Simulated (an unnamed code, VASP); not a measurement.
## ZrB2: VASP beside the unnamed code

Contents of INCAR:

```
PREC     = Accurate       # precision mode
ENCUT    = 600            # plane-wave cutoff, eV
EDIFF    = 1E-7           # SCF threshold, eV
ISMEAR   = 0              # smearing method
SIGMA    = 0.1            # smearing width, eV
LREAL    = False          # projectors in reciprocal space
LASPH    = True           # aspherical terms in the spheres
NELM     = 80             # most SCF steps
ALGO     = Normal         # electronic algorithm
ISIF     = 3              # what is computed and relaxed
LWAVE    = False          # write WAVECAR
LCHARG   = False          # write CHGCAR
GGA      = CA             # functional
IBRION   = 2              # ionic algorithm
NSW      = 100            # ionic steps
EDIFFG   = -0.002         # ionic threshold
```

Contents of KPOINTS:

```
Automatic mesh
0
Gamma
  15 15 12
```

POSCAR

```
ZrB2
1.0
    3.1356928518      0.0000000000      0.0000000000
   -1.5678464259      2.7155896681      0.0000000000
    0.0000000000      0.0000000000      3.4863225679
Zr B
1 2
Direct
    0.0000000000      0.0000000000      0.0000000000
    0.3333333333      0.6666666667      0.5000000000
    0.6666666667      0.3333333333      0.5000000000
```

Input for the unnamed code:

```yaml
crystal:
  lattice:
    - [3.1356928518, 0.0, 0.0]
    - [-1.5678464259, 2.7155896681, 0.0]
    - [0.0, 0.0, 3.4863225679]
  atoms:
    - { symbol: Zr, position: [0.0, 0.0, 0.0] }
    - { symbol: B, position: [0.3333333333, 0.6666666667, 0.5] }
    - { symbol: B, position: [0.6666666667, 0.3333333333, 0.5] }
basis:
  ecutwfc: 420
kpoints:
  mp_grid: { grid: [15, 15, 12] }
hamiltonian:
  xc: lda
  pseudopotentials: { kind: paw, paw: { folder: soft_1 } }
scf:
  occupations: { method: gaussian, width: 0.1 }
output:
  forces: true
  stress: true
  eigenvalues: true
  write_density: true
  write_potential: true
  elf: true
  volumetric_format: npy
relax:
  adjacent_minimum: "off"
  f_tol: 0.002
  max_steps: 80
  cell: { stress_tol: 0.02 }
```

Alike in both runs: task relaxation of cell and atoms; functional LDA; k mesh 15 × 15 × 12; occupations gaussian, width 0.1 eV; no spin polarisation.

|  | VASP | unnamed code |
| --- | --- | --- |
| version | VASP 6.6.1 | unnamed code |
| potentials or method | VASP PAW LDA potentials, release 64 (Zr_sv, B), cutoff 600 eV | scalar-relativistic, plane waves, PAW |
| valence electrons in the cell | 18 | 18 |

The unnamed code gave:

* gap on the k mesh at the Fermi level, each at its own relaxed structure (eV): none
* relaxed volume (Å³/atom): 9.89
* relaxed cell length with the largest relative difference (Å): 3.489

Task: What did VASP give for the same quantities?

Result: gap on the k mesh at the Fermi level, each at its own relaxed structure (eV): none; relaxed volume (Å³/atom): 9.90; relaxed cell length with the largest relative difference (Å): 3.492.

LDA's correlation is that of Perdew and Zunger in VASP and of Perdew and Wang (1992) in the unnamed code. A gap of «none» marks a metal or a gap that the smearing closes.

Run times:

|  | VASP | unnamed code |
| --- | --- | --- |
| wall time | not given | 5.3 s |
| run on | 1 core | 4 threads |
| processor | Intel Xeon Platinum 8559C (Emerald Rapids) | Intel Xeon Platinum 8559C (Emerald Rapids) |
| launch command | `mpirun -np 1 vasp_std > vasp.out` | `dft run input.yaml --threads 4 --pin off --max-ram 10240MiB --backend cpu --events-out ev --progress --plain --runs-dir out` |

Each run was timed once on a shared host, so it is rough. The unnamed code's time covers its whole relaxation, of 4 steps. The unnamed code was a development build.
